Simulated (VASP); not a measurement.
A run of VASP 6.6.1 is set up as follows.

Contents of INCAR:

```
SYSTEM = CoTeW
ALGO = Normal
EDIFF = 1E-6
ENCUT = 600
GGA = PE
GGA_COMPAT = .False.
ISIF = 2
ISMEAR = 1
LASPH = .True.
LCHARG = .False.
LREAL = .False.
LWAVE = .False.
NBANDS = 38
NELM = 120
PREC = Accurate
SIGMA = 0.025
```

The input KPOINTS:

```
k-points
0
Gamma
  4 4 2
  0 0 0
```

File POSCAR:

```
CoTeW
1.0
    5.2465680000      0.0000000000      0.0000000000
    0.0000000000      5.0552460000      0.0000000000
    0.0000000000      0.0000000000      8.8488810000
W Te Co
2 2 2
Direct
    0.0000000000      0.0000000000      0.5498000000
    0.5000000000      0.5000000000      0.4502000000
    0.0000000000      0.0000000000      0.0127000000
    0.5000000000      0.5000000000      0.9873000000
    0.0000000000      0.5000000000      0.2725000000
    0.5000000000      0.0000000000      0.7275000000
```

Potentials or basis: VASP PAW PBE potentials, release 64 (W_sv, Te, Co).

The run is started by

```console
$ cat potpaw_PBE.64/W_sv/POTCAR potpaw_PBE.64/Te/POTCAR potpaw_PBE.64/Co/POTCAR > POTCAR
$ mpirun -np 1 vasp_std > vasp.out
```

(1) Estimate the pressure.

(2) Predict the largest force.

(3) What does it give for the band gap on the k mesh?

Results:

(1) -18.0 GPa.

(2) 1.535 eV/Å.

(3) zero (bands 29 and 30 overlap by 0.55 eV).

Caveat: the cell stands under tension; spin-orbit coupling is left out, which moves the levels of the heavy elements; the run has no spin polarisation; forces of over 1 eV/Å act on the atoms, so gaps and moduli don't describe the material at rest.

Run time: the PBE single point behind this (6 atoms in its input) took 5.8 min on one MPI rank of Intel Xeon Platinum 8259CL (Skylake/Cascade Lake). The host was shared with other jobs.
